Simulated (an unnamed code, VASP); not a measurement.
Si2Mo in VASP and in the unnamed code

```
Si Mo
1.0
    -1.55813    1.55813    4.19475
     1.55813   -1.55813    4.19475
     1.55813    1.55813   -4.19475
Si Mo
2 1
Direct
  0.33510 0.33510 0.00000
  0.66490 0.66490 0.00000
  0.00000 0.00000 0.00000
```

Alike in both runs: task single point; functional PBE; k mesh 22 × 22 × 22; occupations gaussian, width 0.15 eV; no spin polarisation.

```csv
,VASP,unnamed code
version,VASP 6.6.1,unnamed code
potentials or method,"VASP PAW PBE potentials, release 64 (Si, Mo_sv)","scalar-relativistic, plane waves, PAW"
plane-wave cutoff (eV),520,420
valence electrons in the cell,22,22
```

VASP gave:

```
gap on the k mesh at the Fermi level (eV)                     : none
pressure (GPa)                                                : 0.4
traceless stress, the component that is largest in VASP (GPa) : -20.03
rms of the force components (eV/Å)                            : 0.060
```

Question: Which values does the unnamed code return?

Answer: gap on the k mesh at the Fermi level (eV): none; pressure (GPa): 0.2; traceless stress, the component that is largest in VASP (GPa): -20.01; rms of the force components (eV/Å): 0.065.

Atom by atom the forces differ by 0.005 eV/Å (rms over components). A gap of «none» marks a metal or a gap that the smearing closes.

Time and hardware:

- unnamed code: 21 s of wall time on 1 thread of an Arm Neoverse V2, started by `dft run input.yaml --threads 1 --pin off --max-ram 2560MiB --backend cpu --events-out ev --progress --plain --runs-dir out`.

Each time is that of a single run on a host shared with other jobs, which can slow it. A time includes anything else that the run computed. The unnamed code was a development build. These times show the scale of the cost.
